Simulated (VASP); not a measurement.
A run of VASP 6.6.1 is set up as follows.

File INCAR:

```
SYSTEM = ZnCu
ALGO = Fast
EDIFF = 1E-6
ENCUT = 520
GGA = PE
ISIF = 2
ISMEAR = 0
LASPH = .TRUE.
LCHARG = .FALSE.
LREAL = .FALSE.
LWAVE = .FALSE.
NBANDS = 18
NELM = 80
PREC = Accurate
SIGMA = 0.15
```

KPOINTS

```
k-points
0
G
  16 16 16
  0 0 0
```

POSCAR

```
ZnCu
1.0
    2.7977500000      0.0000000000      0.0000000000
    0.0000000000      2.7977500000      0.0000000000
    0.0000000000      0.0000000000      2.9450000000
Zn Cu
1 1
Direct
    0.5000000000      0.5000000000      0.5000000000
    0.0000000000      0.0000000000      0.0000000000
```

Potentials or basis: VASP PAW PBE potentials, release 64 (Zn, Cu).

Run with:

```console
$ cat potpaw_PBE.64/Zn/POTCAR potpaw_PBE.64/Cu/POTCAR > POTCAR
$ mpirun -np 1 vasp_std > vasp.out
```

(1) Predict the pressure.

(2) Predict the band gap on the k mesh.

## Answers

(1) 20.0 GPa.

(2) zero (an odd number of electrons rules out a gap without spin polarisation).

Caveat: the cell differs from its parent crystal (strain -0.050 along x and y, +0.000 along z); the cell stands under pressure.

Time and hardware: the PBE single point behind this (2 atoms in its input) took 6.8 min (wall time) on one MPI rank of AMD EPYC 7571. The host was shared, so the time is rough.
